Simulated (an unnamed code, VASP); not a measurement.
Ga2O3: VASP beside the unnamed code

Contents of INCAR:

```
PREC     = Accurate       # precision mode
ENCUT    = 520            # plane-wave cutoff, eV
EDIFF    = 1E-7           # SCF threshold, eV
ISMEAR   = 0              # smearing method
SIGMA    = 0.1            # smearing width, eV
LREAL    = F              # projectors in reciprocal space
LASPH    = T              # aspherical terms in the spheres
NELM     = 60             # most SCF steps
ALGO     = Normal         # electronic algorithm
ISIF     = 2              # what is computed and relaxed
LWAVE    = F              # write WAVECAR
LCHARG   = T              # write CHGCAR
GGA      = PE             # functional
LELF     = T              # ELF
LVHAR    = T            
NBANDS   = 30             # bands
```

The input KPOINTS:

```
Automatic mesh
0
Gamma
  6 6 6
```

POSCAR

```
Ga2O3
1.0
    2.4306157600      1.4033166600      2.9947222200
   -2.4306157600      1.4033166600      2.9947222200
    0.0000000000     -2.8066333300      2.9947222200
Ga O
2 3
Direct
    0.1921916900      0.1921916900      0.1921916900
    0.8078083100      0.8078083100      0.8078083100
    0.5000000000      0.5000000000      0.0000000000
    0.0000000000      0.5000000000      0.5000000000
    0.5000000000      0.0000000000      0.5000000000
```

Input for the unnamed code:

```yaml
crystal:
  lattice:
    - [2.43061576, 1.40331666, 2.99472222]
    - [-2.43061576, 1.40331666, 2.99472222]
    - [0.0, -2.80663333, 2.99472222]
  atoms:
    - { symbol: Ga, position: [0.19219169, 0.19219169, 0.19219169] }
    - { symbol: Ga, position: [0.80780831, 0.80780831, 0.80780831] }
    - { symbol: O, position: [0.5, 0.5, 0.0] }
    - { symbol: O, position: [0.0, 0.5, 0.5] }
    - { symbol: O, position: [0.5, 0.0, 0.5] }
basis:
  ecutwfc: 420
kpoints:
  mp_grid: { grid: [6, 6, 6] }
hamiltonian:
  xc: pbe
scf:
  occupations: { method: gaussian, width: 0.1 }
  lower_state_search: "off"
output:
  forces: true
  stress: true
  eigenvalues: true
```

Alike in both runs: task single point; functional PBE; k mesh 6 × 6 × 6; occupations gaussian, width 0.1 eV; no spin polarisation.

```csv
,VASP,unnamed code
version,VASP 6.6.1,unnamed code
potentials or method,"VASP PAW PBE potentials, release 64 (Ga_d, O)","scalar-relativistic, plane waves, PAW"
plane-wave cutoff (eV),520,420
valence electrons in the cell,44,44
```

```csv
,VASP,unnamed code,unnamed code less VASP
gap on the k mesh at the Fermi level (eV),none,none,-
pressure (GPa),6.6,6.2,-0.48
"traceless stress, the component that is largest in VASP (GPa)",-22.83,-23.27,-0.436
rms of the force components (eV/Å),0.361,0.412,+0.0514
```

Atom by atom the forces differ by 0.051 eV/Å (rms over components). A gap of «none» marks a metal or a gap that the smearing closes.

Time and hardware:

- unnamed code: 3 s of wall time on 1 thread of an Intel Xeon Platinum 8259CL (Skylake/Cascade Lake), started by `dft run input.yaml --threads 1 --pin off --max-ram 2560MiB --backend cpu --events-out ev --progress --plain --runs-dir out`.

Each run was timed once on a shared host, so it is rough. A time includes anything else that the run computed. The unnamed code was a development build.
